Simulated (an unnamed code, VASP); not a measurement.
## Nb: VASP beside the unnamed code

```
Nb
1.0
    -1.63500    1.63500    1.63500
     1.63500   -1.63500    1.63500
     1.63500    1.63500   -1.63500
Nb
1
Direct
  0.00000 0.00000 0.00000
```

Alike in both runs: task relaxation of cell and atoms; functional PBEsol; k mesh 18 × 18 × 18; occupations gaussian, width 0.1 eV; no spin polarisation.

|  | VASP | unnamed code |
| --- | --- | --- |
| version | VASP 6.6.1 | unnamed code |
| potentials or method | VASP PAW PBE potentials, release 64 (Nb_sv) | scalar-relativistic, plane waves, PAW |
| plane-wave cutoff (eV) | 500 | 420 |
| valence electrons in the cell | 13 | 13 |

The unnamed code gave:

* gap on the k mesh at the Fermi level, each at its own relaxed structure (eV): none
* relaxed volume (Å³/atom): 17.52
* relaxed length of the cell vector where the two differ most in proportion (Å): 2.834

Task: Which values does VASP return?

Result: gap on the k mesh at the Fermi level, each at its own relaxed structure (eV): none; relaxed volume (Å³/atom): 17.49; relaxed length of the cell vector where the two differ most in proportion (Å): 2.832.

VASP's potentials were made for PBE, not for PBEsol, and the unnamed code warns of the same on its side. A gap of «none» marks a metal or a gap that the smearing closes.

Cost of the runs:

- unnamed code: 6.1 s of wall time on 4 threads of an Intel Xeon at 2.5 GHz (Skylake/Cascade Lake), started by `dft run input.yaml --threads 4 --pin off --max-ram 11264MiB --backend cpu --events-out ev --progress --plain --runs-dir out`.

Each run was timed once on a host shared with other jobs, which can slow it. The unnamed code's time covers its whole relaxation, of 4 steps. The unnamed code was a development build.
